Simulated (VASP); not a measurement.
# CsPbCl3 (Pm-3m) in VASP: a series of runs

CsPbCl3 is run at these levels: r2SCAN, PBE; tasks: relaxation of cell and atoms, single point.

Everything below comes from runs of VASP 6.6.1. Logs are shortened: lines on timing, memory, paths and dates and some standing lists are left out, and cuts for length are marked.

**1. The cell of the first run**

The structure is cubic, space group Pm-3m (No. 221). The conventional cell has a = 5.733 Å, b = 5.733 Å, c = 5.733 Å, α = 90.00°, β = 90.00°, γ = 90.00°. Cs (site symmetry m-3m) has 12 Cl at 4.05 Å and 8 Pb at 4.97 Å within 5.3 Å. Pb (site symmetry m-3m) has 6 Cl at 2.87 Å within 3.8 Å. Cl (site symmetry 4/mmm) has 2 Pb at 2.87 Å within 3.8 Å.

**2. Relaxation of cell and atoms, r2SCAN**

POSCAR

```
CsPbCl3
1.0
    5.7331733935      0.0000000000      0.0000000000
    0.0000000000      5.7331733935      0.0000000000
    0.0000000000      0.0000000000      5.7331733935
Cs Pb Cl
1 1 3
Direct
    0.0000000000      0.0000000000      0.0000000000
    0.5000000000      0.5000000000      0.5000000000
    0.5000000000      0.5000000000      0.0000000000
    0.5000000000      0.0000000000      0.5000000000
    0.0000000000      0.5000000000      0.5000000000
```

INCAR.step1

```
PREC = Accurate
ENCUT = 600
ISMEAR = -1
SIGMA = 0.02
LREAL = F
LASPH = T
NELM = 100
GGA = PE
ALGO = Normal
EDIFF = 1E-4
LWAVE = T
LCHARG = F
```

INCAR.step2

```
PREC = Accurate
ENCUT = 600
EDIFF = 1E-6
ISMEAR = -1
SIGMA = 0.02
LREAL = F
LASPH = T
NELM = 100
ALGO = Normal
ISIF = 3
LWAVE = F
LCHARG = F
METAGGA = R2SCAN
LMIXTAU = T
IBRION = 2
NSW = 80
EDIFFG = -0.005
ISTART = 1
```

KPOINTS

```
Automatic mesh
0
Gamma
  4 4 4
```

Potentials or basis: VASP PAW PBE potentials, release 64 (Cs_sv, Pb_d, Cl).

Started as:

```sh
$ cat potpaw_PBE.64/Cs_sv/POTCAR potpaw_PBE.64/Pb_d/POTCAR potpaw_PBE.64/Cl/POTCAR > POTCAR
$ cp INCAR.step1 INCAR
$ mpirun -np 1 vasp_std > vasp.out
$ cp INCAR.step2 INCAR
$ mpirun -np 1 vasp_std > vasp.out
```

OUTCAR:

```text
PREC = Accurate
   ENCUT = 600
   EDIFF = 1E-6
   ISMEAR = -1
   LREAL = F
   LASPH = T
   NELM = 100
   ISIF = 3
   METAGGA = R2SCAN
   IBRION = 2
   NSW = 80
   EDIFFG = -0.005
   ISTART = 1

 ion  position               nearest neighbor table
   1  0.000  0.000  0.000-
   2  0.500  0.500  0.500-   3 2.87   4 2.87   5 2.87   3 2.87   4 2.87   5 2.87
   3  0.500  0.500  0.000-   2 2.87   2 2.87
   4  0.500  0.000  0.500-   2 2.87   2 2.87
   5  0.000  0.500  0.500-   2 2.87   2 2.87

  LATTYP: Found a simple cubic cell.
 ALAT       =     5.7331733935

  Lattice vectors:

 A1 = (   5.7331733935,   0.0000000000,   0.0000000000)
 A2 = (   0.0000000000,   5.7331733935,   0.0000000000)
 A3 = (   0.0000000000,   0.0000000000,   5.7331733935)

Analysis of symmetry for initial positions (statically):
=====================================================================
 Subroutine PRICEL returns:
 Original cell was already a primitive cell.

 Routine SETGRP: Setting up the symmetry group for a
 simple cubic supercell.

 Subroutine GETGRP returns: Found 48 space group operations
 (whereof 48 operations were pure point group operations)
 out of a pool of 48 trial point group operations.

The static configuration has the point symmetry O_h .

Analysis of symmetry for dynamics (positions and initial velocities):
=====================================================================
 Subroutine PRICEL returns:
 Original cell was already a primitive cell.

 Routine SETGRP: Setting up the symmetry group for a
 simple cubic supercell.

 Subroutine GETGRP returns: Found 48 space group operations
 (whereof 48 operations were pure point group operations)
 out of a pool of 48 trial point group operations.

The dynamic configuration has the point symmetry O_h .

 Subroutine INISYM returns: Found 48 space group operations
 (whereof 48 operations are pure point group operations),
 and found     1 'primitive' translations

----------------------------------------------------------------------------------------

                                     Primitive cell

  volume of cell :     188.4453

  direct lattice vectors                    reciprocal lattice vectors
     5.733173394  0.000000000  0.000000000     0.174423470  0.000000000  0.000000000
     0.000000000  5.733173394  0.000000000     0.000000000  0.174423470  0.000000000
     0.000000000  0.000000000  5.733173394     0.000000000  0.000000000  0.174423470

  length of vectors
[... 63 lines left out ...]
 SYSTEM =  unknown system
   PREC   = accura    normal or accurate (medium, high low for compatibility)
   ISTART =      1    job   : 0-new  1-cont  2-samecut
   ICHARG =      0    charge: 1-file 2-atom 10-const
   ISPIN  =      1    spin polarized calculation?
   LNONCOLLINEAR =      F non collinear calculations
   LSORBIT =      F    spin-orbit coupling
   LASPH  =      T    aspherical Exc in radial PAW
   ENCUT  =  600.0 eV  44.10 Ry    6.64 a.u.  11.45 11.45 11.45*2*pi/ulx,y,z
   NELM   =    100;   NELMIN=  2; NELMDL=  0     # of ELM steps
   EDIFF  = 0.1E-05   stopping-criterion for ELM
   LREAL  =      F    real-space projection
   EDIFFG = -.5E-02   stopping-criterion for IOM
   NSW    =     80    number of steps for IOM
   IBRION =      2    ionic relax: 0-MD 1-quasi-New 2-CG
   NFREE  =      1    steps in history (QN), initial steepest desc. (CG)
   ISIF   =      3    stress and relaxation
   ISYM   =      2    0-nonsym 1-usesym 2-fastsym
   POTIM  = 0.5000    time-step for ionic-motion
   TEBEG  =    0.0;   TEEND  =   0.0 temperature during run
   PSTRESS=    0.0 pullay stress
   NELECT =      44.0000    total number of electrons
   NUPDOWN=      -1.0000    fix difference up-down
   EMIN   =  10.00;   EMAX   =-10.00  energy-range for DOS
   EFERMI =   0.00;   METHOD = LEGACY
   ISMEAR =    -1;   SIGMA  =   0.02  broadening in eV -4-tet -1-fermi 0-gaus
   EFERMI_NEDOS =   21; number of points for ismear=-14 and -15
   IALGO  =     38    algorithm
   IMIX   =      4    mixing-type and parameters
     AMIX     =   0.40;   BMIX     =  1.00
     AMIX_MAG =   1.60;   BMIX_MAG =  1.00
  volume/ion in A,a.u.               =      37.69       254.34
  Fermi-wavevector in a.u.,A,eV,Ry     =   1.008085  1.905005 13.826732  1.016236
  Thomas-Fermi vector in A             =   2.140930
   LORBIT       =      0    0 simple, 1 ext, 2 COOP (PROOUT), +10 PAW based schemes
   METAGGA = R2SCAN    functional components
   LHFCALC =     F    Hartree Fock is set to
   AEXX    =    0.0000 exact exchange contribution
   IVDW    =     0    specifies the selected vdW correction
   LEPSILON=     F    determine dielectric tensor
   LRPA    =     F    only Hartree local field effects (RPA)
 conjugate gradient relaxation of ions
 non-spin polarized calculation
  energy-cutoff  :      600.00
  volume of cell :      188.45
 maximum number of plane-waves:      6355
 NGX is ok and might be reduce to    48

--------------------------------------- Ionic step        1  -------------------------------------------

 number of electron      44.0000012 magnetization

 Free energy of the ion-electron system (eV)
  ---------------------------------------------------
  ext. energy  EPLUGINS =         0.00000000
  ---------------------------------------------------
  free energy    TOTEN  =      -108.16430007 eV

  energy without entropy =     -108.16430007  energy(sigma->0) =     -108.16430007

------------------------ aborting loop because EDIFF is reached ----------------------------------------

  FORCE on cell =-STRESS in cart. coord.  units (eV):
  Direction    XX          YY          ZZ          XY          YZ          ZX
  --------------------------------------------------------------------------------------
  -------------------------------------------------------------------------------------
  Total       -0.7875600     -0.7875600     -0.7875600      0.0000000     -0.0000000     -0.0000000
  in kB       -6.6959008     -6.6959008     -6.6959008      0.0000000     -0.0000000     -0.0000000
  external PRESSURE =      -6.6959008 kB  Pullay stress =       0.0000000 kB
[... 65 lines left out ...]
--------------------------------------- Ionic step        3  -------------------------------------------

 number of electron      44.0000001 magnetization

 Free energy of the ion-electron system (eV)
  ---------------------------------------------------
  ext. energy  EPLUGINS =         0.00000000
  ---------------------------------------------------
  free energy    TOTEN  =      -108.17568277 eV

  energy without entropy =     -108.17568277  energy(sigma->0) =     -108.17568277

 E-fermi :   1.5089     XC(G=0):  -8.0711

 val. band max:        1.0801228505   @ k =   0.5000   0.5000   0.5000
 cond. band min:       3.5643186592   @ k =   0.5000   0.5000   0.5000
 fundamental gap:      2.4841958087
 Fermi energy:         1.5089055917

 k-point     1 :       0.0000    0.0000    0.0000
  band No.  band energies     occupation
      1     -20.7208      2.00000
      2     -16.1471      2.00000
      3     -16.1471      2.00000
      4     -15.9270      2.00000
      5     -15.9270      2.00000
      6     -15.9270      2.00000
[... 311 lines left out ...]
  FREE ENERGIE OF THE ION-ELECTRON SYSTEM (eV)
  ---------------------------------------------------
  free  energy   TOTEN  =      -108.1756827659 eV

  energy  without entropy=     -108.1756827659  energy(sigma->0) =     -108.17568277

 reached required accuracy - stopping structural energy minimisation
```

OSZICAR.step1:

```text
N       E                     dE             d eps       ncg     rms          rms(c)
DAV:   1     0.439893019289E+03    0.43989E+03   -0.20889E+04   520   0.172E+03
DAV:   2     0.349358060605E+02   -0.40496E+03   -0.39681E+03   660   0.368E+02
DAV:   3    -0.161836343711E+02   -0.51119E+02   -0.50854E+02   614   0.137E+02
DAV:   4    -0.184805142343E+02   -0.22969E+01   -0.22905E+01   712   0.380E+01
DAV:   5    -0.185349605546E+02   -0.54446E-01   -0.54414E-01   680   0.477E+00    0.492E+00
DAV:   6    -0.175858006091E+02    0.94916E+00   -0.19874E+00   694   0.149E+01    0.329E+00
DAV:   7    -0.175365295086E+02    0.49271E-01   -0.71575E-01   760   0.493E+00    0.186E+00
DAV:   8    -0.175509155209E+02   -0.14386E-01   -0.88099E-02   734   0.248E+00    0.277E-01
DAV:   9    -0.175492906368E+02    0.16249E-02   -0.23123E-02   728   0.113E+00    0.143E-01
DAV:  10    -0.175499047253E+02   -0.61409E-03   -0.22321E-03   614   0.309E-01    0.485E-02
DAV:  11    -0.175500077316E+02   -0.10301E-03   -0.20719E-04   536   0.120E-01    0.115E-02
DAV:  12    -0.175500116500E+02   -0.39184E-05   -0.19515E-05   350   0.521E-02
   1 F= -.17550012E+02 E0= -.17550012E+02  d E =-.190446E-10
```

Run time: 7.9 min. Hardware: 1 thread of Intel Xeon Platinum 8488C (Sapphire Rapids), shared host; peak memory 0.41 GiB.

What came out:

```
Free energy                           : -108.1757 eV
Relaxed volume                        : 36.64 Å³/atom
Relaxed cell                          : a = 5.679 Å, b = 5.679 Å, c = 5.679 Å, α = 90.00°, β = 90.00°, γ = 90.00°
Space group after relaxing (to 0.1 Å) : Pm-3m (No. 221)
Energy gained by relaxing             : 2.3 meV/atom
Ionic steps                           : 3
Pressure after relaxing               : 0.0 GPa
Band gap on the k mesh                : 2.48 eV
```

The path:
| step | energy change (eV) | largest force (eV/Å) | pressure (GPa) | volume (Å³) |
| --- | --- | --- | --- | --- |
| 1 | 0.0000 | 0.0000 | -0.67 | 188.45 |
| 2 | -0.0109 | 0.0000 | -0.14 | 184.18 |
| 3 | -0.0114 | 0.0000 | -0.01 | 183.19 |

Final structure:
```
Cs Pb Cl
1.0
     5.67932    0.00000    0.00000
     0.00000    5.67932    0.00000
     0.00000    0.00000    5.67932
Cs Pb Cl
1 1 3
Direct
  0.00000 0.00000 0.00000
  0.50000 0.50000 0.50000
  0.50000 0.50000 0.00000
  0.50000 0.00000 0.50000
  0.00000 0.50000 0.50000
```

Caveat: the PAW data sets were made with another functional, which shifts forces and pressure a little; spin-orbit coupling is left out, which moves the levels of the heavy elements. A k mesh can miss the band edges.

**3. Single point, PBE, non-collinear spin, zero start, spin-orbit coupling**

This run uses another cell than the first one, of 36.59 Å³/atom.

INCAR

```
SYSTEM = CsPbCl3
PREC = Accurate
ENCUT = 520
EDIFF = 1E-7
ISMEAR = 0
SIGMA = 0.01
LREAL = .False.
LASPH = .True.
NELM = 150
ALGO = Normal
ISIF = 2
LWAVE = .False.
LCHARG = .False.
LNONCOLLINEAR = .True.
MAGMOM = 0 0 0 0 0 0 0 0 0 0 0 0 0 0 0
LORBIT = 11
LSORBIT = .True.
GGA_COMPAT = .False.
LORBMOM = .True.
GGA = PE
NBANDS = 59
```

KPOINTS

```
Automatic mesh
0
Gamma
  4 4 4
  0 0 0
```

POSCAR, as its differences from that of step 2:

```diff
@@ -2,5 +2,5 @@
 1.0
-    5.7331733935      0.0000000000      0.0000000000
-    0.0000000000      5.7331733935      0.0000000000
-    0.0000000000      0.0000000000      5.7331733935
+    5.6770717179      0.0000000000      0.0000000000
+    0.0000000000      5.6770717179      0.0000000000
+    0.0000000000      0.0000000000      5.6770717179
 Cs Pb Cl
```

Potentials or basis: VASP PAW PBE potentials, release 64 (Cs_sv, Pb_d, Cl).

Started as:

```sh
$ cat potpaw_PBE.64/Cs_sv/POTCAR potpaw_PBE.64/Pb_d/POTCAR potpaw_PBE.64/Cl/POTCAR > POTCAR
$ mpirun -np 1 vasp_ncl > vasp.out
```

It took 3.7 min on 1 thread of Intel Xeon 6975P-C (Granite Rapids), shared host; peak memory 0.63 GiB.

Results (log left out):

| Item | Value |
| --- | --- |
| Free energy | -18.0325 eV |
| Pressure | 0.7 GPa |
| Net moment | 0.00 μB per cell |
| Valence electrons inside the program's atomic spheres | Cs 6.55; Pb 11.81; Cl 5.12 |

Moments on the atoms (μB; x, y, z):
```
Cs  0.00 0.00 0.00
Pb  0.00 0.00 0.00
Cl  0.00 0.00 0.00
Cl  0.00 0.00 0.00
Cl  0.00 0.00 0.00
```
